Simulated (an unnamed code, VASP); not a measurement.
**One calculation of GeAs4, two programs**

The input INCAR:

```
  PREC = Accurate
  ENCUT = 600
  EDIFF = 1E-6
  ISMEAR = 0
  SIGMA = 0.1
  LREAL = False
  LASPH = True
  NELM = 100
  ALGO = Normal
  ISIF = 3
  LWAVE = False
  LCHARG = False
  GGA = PE
  IBRION = 2
  NSW = 90
  EDIFFG = -0.04
```

The input KPOINTS:

```
regular mesh
0
Gamma
  4 4 4
```

The input POSCAR:

```
GeAs4
1.0
    3.0692535079     -5.1070881728      0.0000000000
    3.0692535079      5.1070881728      0.0000000000
    0.0000000000      0.0000000000      4.8417073476
Ge As
1 4
Direct
    0.5000000000      0.5000000000      0.1571579686
    0.2389076780      0.2389076780      0.7460313393
    0.7610923220      0.7610923220      0.7460313393
    0.3299464078      0.6700535922      0.5328402164
    0.6700535922      0.3299464078      0.5328402164
```

Input for the unnamed code:

```yaml
crystal:
  lattice:
    - [3.0692535079, -5.1070881728, 0.0]
    - [3.0692535079, 5.1070881728, 0.0]
    - [0.0, 0.0, 4.8417073476]
  atoms:
    - { symbol: Ge, position: [0.5, 0.5, 0.1571579686] }
    - { symbol: As, position: [0.238907678, 0.238907678, 0.7460313393] }
    - { symbol: As, position: [0.761092322, 0.761092322, 0.7460313393] }
    - { symbol: As, position: [0.3299464078, 0.6700535922, 0.5328402164] }
    - { symbol: As, position: [0.6700535922, 0.3299464078, 0.5328402164] }
basis:
  ecutwfc: 420
kpoints:
  mp_grid: { grid: [4, 4, 4] }
hamiltonian:
  xc: pbe
scf:
  occupations: { method: gaussian, width: 0.1 }
  lower_state_search: "off"
output:
  forces: true
  stress: true
  eigenvalues: true
relax:
  adjacent_minimum: "off"
  f_tol: 0.04
  max_steps: 70
  cell: { stress_tol: 0.4 }
```

Alike in both runs: task relaxation of cell and atoms; functional PBE; k mesh 4 × 4 × 4; occupations gaussian, width 0.1 eV; no spin polarisation.

|  | VASP | unnamed code |
| --- | --- | --- |
| version | VASP 6.6.1 | unnamed code |
| potentials or method | VASP PAW PBE potentials, release 64 (Ge_d, As) | scalar-relativistic, plane waves, PAW |
| plane-wave cutoff (eV) | 600 | 420 |
| valence electrons in the cell | 34 | 74 |

```tsv
	VASP	unnamed code	unnamed code less VASP
gap on the k mesh at the Fermi level, each at its own relaxed structure (eV)	0.45	0.57	+0.126
relaxed volume (Å³/atom)	33.46	33.86	+0.405
relaxed length of the cell vector where the two differ most in proportion (Å)	6.185	6.194	+0.0096
```

VASP's potentials hold 34 valence electrons a cell and the unnamed code's 74, so a difference there can come from the potentials and not from the codes.

How long it took:

|  | unnamed code | VASP |
| --- | --- | --- |
| wall time | 144 s | not given |
| run on | 1 thread | 1 core |
| processor | AMD EPYC 7R43 (Zen 3) | Intel Xeon Platinum 8259CL (Skylake/Cascade Lake) |
| launch command | `dft run input.yaml --threads 1 --pin off --max-ram 2560MiB --backend cpu --events-out ev --progress --plain --runs-dir out` | `mpirun -np 1 vasp_std > vasp.out` |

Each run was timed once on a shared host, so it is rough. The unnamed code's time covers its whole relaxation, of 10 steps. The unnamed code was a development build.
